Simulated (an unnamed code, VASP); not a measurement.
## Ge2N: VASP beside the unnamed code

```
Ge N
1.0
     4.24186    0.00000    0.00000
    -2.12093    3.67356    0.00000
     0.00000    0.00000    2.93733
Ge N
2 1
Direct
  0.33333 0.66667 0.50000
  0.66667 0.33333 0.50000
  0.00000 0.00000 0.00000
```

Alike in both runs: task relaxation of cell and atoms; functional PBE; k mesh 12 × 12 × 16; occupations gaussian, width 0.1 eV; no spin polarisation.

|  | VASP | unnamed code |
| --- | --- | --- |
| version | VASP 6.6.1 | unnamed code |
| potentials or method | VASP PAW PBE potentials, release 64 (Ge_d, N) | scalar-relativistic, plane waves, PAW |
| plane-wave cutoff (eV) | 600 | 420 |
| valence electrons in the cell | 33 | 33 |

|  | VASP | unnamed code | unnamed code less VASP |
| --- | --- | --- | --- |
| gap on the k mesh at the Fermi level, each at its own relaxed structure (eV) | none | none | - |
| relaxed volume (Å³/atom) | 15.10 | 15.11 | +0.009 |
| relaxed length of the cell vector where the two differ most in proportion (Å) | 4.304 | 4.305 | +0.0010 |

A gap of «none» marks a metal or a gap that the smearing closes.

Time and hardware:

|  | VASP | unnamed code |
| --- | --- | --- |
| wall time | not given | 85 s |
| run on | 1 core | 1 thread |
| processor | Intel Xeon Platinum 8488C (Sapphire Rapids) | Arm Neoverse V1 |
| launch command | `mpirun -np 1 vasp_std > vasp.out` | `dft run input.yaml --threads 1 --pin off --max-ram 2560MiB --backend cpu --events-out ev --progress --plain --runs-dir out` |

Each time is that of a single run on a shared host, so it is rough. The unnamed code's time covers its whole relaxation, of 9 steps. The unnamed code was a development build. These times show the scale of the cost.
